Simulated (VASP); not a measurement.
# Ge (Fd-3m) in VASP: single point with LDA

Aim: the single point of Ge with LDA.

Program: VASP 6.6.1. These are calculated values, not measurements. Logs are shortened: lines on timing, memory, paths and dates and some standing lists are left out, and cuts for length are marked.

## 1. The cell of the first run

The structure is cubic, space group Fd-3m (No. 227). Conventional cell: a = 5.621 Å, b = 5.621 Å, c = 5.621 Å, α = 90.00°, β = 90.00°, γ = 90.00°. Ge (site symmetry -43m) has 4 Ge at 2.43 Å within 3.2 Å.

## 2. Single point, LDA

Contents of POSCAR:

```
Ge
1.0
    0.0000000000      2.8107241901      2.8107241901
    2.8107241901      0.0000000000      2.8107241901
    2.8107241901      2.8107241901      0.0000000000
Ge
2
Direct
    0.0000000000      0.0000000000      0.0000000000
    0.2500000000      0.2500000000      0.2500000000
```

Contents of INCAR.step1:

```
  PREC = Accurate
  ENCUT = 410
  EDIFF = 1E-6
  ISMEAR = 0
  SIGMA = 0.1
  LREAL = False
  LASPH = True
  NELM = 120
  ALGO = Normal
  ISIF = 2
  LWAVE = False
  LCHARG = True
  NBANDS = 21
  GGA_COMPAT = False
  NEDOS = 2001
  LORBIT = 11
```

Contents of KPOINTS.step1:

```
regular mesh
0
Gamma
  14 14 14
```

Contents of INCAR.step2:

```
  PREC = Accurate
  ENCUT = 410
  EDIFF = 1E-6
  ISMEAR = -5
  SIGMA = 0.1
  LREAL = False
  LASPH = True
  NELM = 120
  ALGO = Normal
  ISIF = 2
  LWAVE = False
  LCHARG = False
  LORBIT = 11
  NEDOS = 2001
  ICHARG = 11
  GGA_COMPAT = False
```

Contents of KPOINTS.step2:

```
regular mesh
0
Gamma
  21 21 21
```

Potentials or basis: VASP PAW LDA potentials, release 64 (Ge_d).

Launch:

```
$ cat potpaw_LDA.64/Ge_d/POTCAR > POTCAR
$ cp INCAR.step1 INCAR
$ cp KPOINTS.step1 KPOINTS
$ mpirun -np 1 vasp_std > vasp.out
$ cp INCAR.step2 INCAR
$ cp KPOINTS.step2 KPOINTS
$ mpirun -np 1 vasp_std > vasp.out
```

OUTCAR:

```text
PREC = Accurate
   ENCUT = 410
   EDIFF = 1E-6
   ISMEAR = -5
   LREAL = False
   LASPH = True
   NELM = 120
   ISIF = 2
   LORBIT = 11
   ICHARG = 11

 ion  position               nearest neighbor table
   1  0.000  0.000  0.000-   2 2.43   2 2.43   2 2.43   2 2.43
   2  0.250  0.250  0.250-   1 2.43   1 2.43   1 2.43   1 2.43

  LATTYP: Found a face centered cubic cell.
 ALAT       =     5.6214483802

  Lattice vectors:

 A1 = (   0.0000000000,   2.8107241901,   2.8107241901)
 A2 = (   2.8107241901,   0.0000000000,   2.8107241901)
 A3 = (   2.8107241901,   2.8107241901,   0.0000000000)

Analysis of symmetry for initial positions (statically):
=====================================================================
 Subroutine PRICEL returns:
 Original cell was already a primitive cell.

 Routine SETGRP: Setting up the symmetry group for a
 face centered cubic supercell.

 Subroutine GETGRP returns: Found 48 space group operations
 (whereof 24 operations were pure point group operations)
 out of a pool of 48 trial point group operations.

The static configuration has the point symmetry T_d .
 The point group associated with its full space group is O_h .

Analysis of symmetry for dynamics (positions and initial velocities):
=====================================================================
 Subroutine PRICEL returns:
 Original cell was already a primitive cell.

 Routine SETGRP: Setting up the symmetry group for a
 face centered cubic supercell.

 Subroutine GETGRP returns: Found 48 space group operations
 (whereof 24 operations were pure point group operations)
 out of a pool of 48 trial point group operations.

The dynamic configuration has the point symmetry T_d .
 The point group associated with its full space group is O_h .

 Subroutine INISYM returns: Found 48 space group operations
 (whereof 24 operations are pure point group operations),
 and found     1 'primitive' translations

----------------------------------------------------------------------------------------

                                     Primitive cell

  volume of cell :      44.4104

  direct lattice vectors                    reciprocal lattice vectors
     0.000000000  2.810724190  2.810724190    -0.177890097  0.177890097  0.177890097
     2.810724190  0.000000000  2.810724190     0.177890097 -0.177890097  0.177890097
     2.810724190  2.810724190  0.000000000     0.177890097  0.177890097 -0.177890097

  length of vectors
     3.974964270  3.974964270  3.974964270     0.308114687  0.308114687  0.308114687

  position of ions in fractional coordinates (direct lattice)
     0.000000000  0.000000000  0.000000000
     0.250000000  0.250000000  0.250000000

  ion indices of the primitive-cell ions
   primitive index   ion index
                 1           1
                 2           2

----------------------------------------------------------------------------------------

 KPOINTS: regular mesh

Automatic generation of k-mesh.
 Grid dimensions read from file:
 generate k-points for:   21   21   21

 Generating k-lattice:

  Cartesian coordinates                     Fractional coordinates (reciprocal lattice)
    -0.008470957  0.008470957  0.008470957     0.047619048  0.000000000  0.000000000
     0.008470957 -0.008470957  0.008470957     0.000000000  0.047619048  0.000000000
     0.008470957  0.008470957 -0.008470957     0.000000000  0.000000000  0.047619048

  Length of vectors
     0.014672128  0.014672128  0.014672128

  Shift w.r.t. Gamma in fractional coordinates (k-lattice)
     0.000000000  0.000000000  0.000000000

 TETIRR: Found   1276 inequivalent tetrahedra from    55566

 Subroutine IBZKPT returns following result:
 ===========================================

 Found    286 irreducible k-points:

 Following reciprocal coordinates:
            Coordinates               Weight
  0.000000  0.000000  0.000000      1.000000
  0.047619  0.000000  0.000000      8.000000
  0.095238  0.000000  0.000000      8.000000
  0.142857  0.000000  0.000000      8.000000
  0.190476  0.000000  0.000000      8.000000
  0.238095  0.000000  0.000000      8.000000
[... 16 lines left out ...]
 -0.428571  0.047619  0.000000     24.000000
 -0.380952  0.047619  0.000000     24.000000
 [... further k-points ...]
   k-points           NKPTS =    286   k-points in BZ     NKDIM =    286   number of bands    NBANDS=     18
   number of dos      NEDOS =   2001   number of ions     NIONS =      2
   total plane-waves  NPLWV =  21952
   dimension x,y,z NGX =    28 NGY =   28 NGZ =   28
   dimension x,y,z NGXF=    56 NGYF=   56 NGZF=   56
   ions per type =               2
   NGX,Y,Z   is equivalent  to a cutoff of  11.71, 11.71, 11.71 a.u.
   NGXF,Y,Z  is equivalent  to a cutoff of  23.42, 23.42, 23.42 a.u.
 SYSTEM =  unknown system
   PREC   = accura    normal or accurate (medium, high low for compatibility)
   ISTART =      0    job   : 0-new  1-cont  2-samecut
   ICHARG =     11    charge: 1-file 2-atom 10-const
   ISPIN  =      1    spin polarized calculation?
   LNONCOLLINEAR =      F non collinear calculations
   LSORBIT =      F    spin-orbit coupling
   LASPH  =      T    aspherical Exc in radial PAW
   ENCUT  =  410.0 eV  30.13 Ry    5.49 a.u.   6.56  6.56  6.56*2*pi/ulx,y,z
   NELM   =    120;   NELMIN=  2; NELMDL=  0     # of ELM steps
   EDIFF  = 0.1E-05   stopping-criterion for ELM
   LREAL  =      F    real-space projection
   EDIFFG = 0.1E-04   stopping-criterion for IOM
   NSW    =      0    number of steps for IOM
   IBRION =     -1    ionic relax: 0-MD 1-quasi-New 2-CG
   NFREE  =      0    steps in history (QN), initial steepest desc. (CG)
   ISIF   =      2    stress and relaxation
   ISYM   =      2    0-nonsym 1-usesym 2-fastsym
   POTIM  = 0.5000    time-step for ionic-motion
   TEBEG  =    0.0;   TEEND  =   0.0 temperature during run
   PSTRESS=    0.0 pullay stress
   NELECT =      28.0000    total number of electrons
   NUPDOWN=      -1.0000    fix difference up-down
   EMIN   =  10.00;   EMAX   =-10.00  energy-range for DOS
   EFERMI =   0.00;   METHOD = LEGACY
   ISMEAR =    -5;   SIGMA  =   0.10  broadening in eV -4-tet -1-fermi 0-gaus
   EFERMI_NEDOS =   21; number of points for ismear=-14 and -15
   IALGO  =     38    algorithm
   IMIX   =      4    mixing-type and parameters
     AMIX     =   0.40;   BMIX     =  1.00
     AMIX_MAG =   1.60;   BMIX_MAG =  1.00
  volume/ion in A,a.u.               =      22.21       149.85
  Fermi-wavevector in a.u.,A,eV,Ry     =   1.403781  2.652761 26.811646  1.970600
  Thomas-Fermi vector in A             =   2.526408
   LORBIT       =     11    0 simple, 1 ext, 2 COOP (PROOUT), +10 PAW based schemes
   GGA     = CA    functional components
   LHFCALC =     F    Hartree Fock is set to
   AEXX    =    0.0000 exact exchange contribution
   IVDW    =     0    specifies the selected vdW correction
   LEPSILON=     F    determine dielectric tensor
   LRPA    =     F    only Hartree local field effects (RPA)
 non-spin polarized calculation
 Fermi weights with tetrahedron method with Bloechl corrections
  energy-cutoff  :      410.00
  volume of cell :       44.41
 maximum number of plane-waves:       871

 number of electron      28.0000006 magnetization

 Free energy of the ion-electron system (eV)
  ---------------------------------------------------
  ext. energy  EPLUGINS =         0.00000000
  ---------------------------------------------------
  free energy    TOTEN  =       -10.39408893 eV

  energy without entropy =      -10.39408893  energy(sigma->0) =      -10.39408893

 E-fermi :   4.9133     XC(G=0): -10.3801

 val. band max:        4.9104696235   @ k =   0.0000   0.0000   0.0000
 cond. band min:       4.9458786997   @ k =   0.0000   0.0000   0.0000
 fundamental gap:      0.0354090762
 Fermi energy:         4.9133499884

 k-point     1 :       0.0000    0.0000    0.0000
  band No.  band energies     occupation
      1     -20.0510      2.00000
      2     -20.0510      2.00000
      3     -20.0510      2.00000
      4     -20.0124      2.00000
      5     -20.0124      2.00000
      6     -19.7925      2.00000
[... 10 lines left out ...]
     17       7.4503      0.00000
     18       7.4503      0.00000

 k-point     2 :       0.0476    0.0000    0.0000
  band No.  band energies     occupation
      1     -20.0526      2.00000
      2     -20.0526      2.00000
      3     -20.0506      2.00000
      4     -20.0102      2.00000
      5     -20.0102      2.00000
      6     -19.7950      2.00000
[... 10 lines left out ...]
     17       7.5301      0.00000
     18       7.5637      0.00000

 k-point     3 :       0.0952    0.0000    0.0000
  band No.  band energies     occupation
      1     -20.0565      2.00000
      2     -20.0565      2.00000
      3     -20.0496      2.00000
      4     -20.0047      2.00000
      5     -20.0047      2.00000
      6     -19.8003      2.00000
[... 10 lines left out ...]
     17       7.7397      0.00000
     18       7.9833      0.00000

 k-point     4 :       0.1429    0.0000    0.0000
  band No.  band energies     occupation
      1     -20.0612      2.00000
      2     -20.0612      2.00000
      3     -20.0476      2.00000
      4     -19.9976      2.00000
      5     -19.9976      2.00000
      6     -19.8062      2.00000
[... 375 lines left out ...]
      4     -19.9672      2.00000
      5     -19.9662      2.00000
      6     -19.8284      2.00000
[... 10 lines left out ...]
     17       8.7350      0.00000
     18      12.0383      0.00000

 k-point    23 :      -0.4286    0.0476    0.0000
  band No.  band energies     occupation
      1     -20.0782      2.00000
      2     -20.0775      2.00000
      3     -20.0301      2.00000
      4     -19.9690      2.00000
      5     -19.9655      2.00000
      6     -19.8299      2.00000
[... 10 lines left out ...]
     17       8.6963      0.00000
     18      12.0647      0.00000

 k-point    24 :      -0.3810    0.0476    0.0000
  band No.  band energies     occupation
      1     -20.0774      2.00000
      2     -20.0768      2.00000
      3     -20.0317      2.00000
      4     -19.9715      2.00000
      5     -19.9660      2.00000
      6     -19.8307      2.00000
[... 10 lines left out ...]
     17       8.7147      0.00000
     18      12.0844      0.00000

 [... further k-points ...]

------------------------ aborting loop because EDIFF is reached ----------------------------------------

  FORCE on cell =-STRESS in cart. coord.  units (eV):
  Direction    XX          YY          ZZ          XY          YZ          ZX
  --------------------------------------------------------------------------------------
  -------------------------------------------------------------------------------------
  Total       -0.0755064     -0.0755064     -0.0755064      0.0000000      0.0000000     -0.0000000
  in kB       -2.7240161     -2.7240161     -2.7240161      0.0000000      0.0000000     -0.0000000
  external PRESSURE =      -2.7240161 kB  Pullay stress =       0.0000000 kB

 VOLUME and BASIS-vectors are now :
 -----------------------------------------------------------------------------
  energy-cutoff  :      410.00
  volume of cell :       44.41
      direct lattice vectors                 reciprocal lattice vectors
     0.000000000  2.810724190  2.810724190    -0.177890097  0.177890097  0.177890097
     2.810724190  0.000000000  2.810724190     0.177890097 -0.177890097  0.177890097
     2.810724190  2.810724190  0.000000000     0.177890097  0.177890097 -0.177890097

 POSITION                                       TOTAL-FORCE (eV/Angst)
 -----------------------------------------------------------------------------------
      0.00000      0.00000      0.00000        -0.000000     -0.000000     -0.000000
      1.40536      1.40536      1.40536         0.000000      0.000000      0.000000
 -----------------------------------------------------------------------------------
    total drift:                                0.000000      0.000000      0.000000

  FREE ENERGIE OF THE ION-ELECTRON SYSTEM (eV)
  ---------------------------------------------------
  free  energy   TOTEN  =       -10.3940889346 eV

  energy  without entropy=      -10.3940889346  energy(sigma->0) =      -10.39408893

 total charge

# of ion       s       p       d       tot
------------------------------------------
    1        1.139   1.284  10.026  12.449
    2        1.139   1.284  10.026  12.449
--------------------------------------------------
tot          2.279   2.568  20.051  24.898
```

Run time: 2.2 min. Hardware: 1 thread of Intel Xeon 8481C, shared host; peak memory 0.24 GiB.

Results:

```
Valence electrons inside the program's atomic spheres : Ge 12.45
```
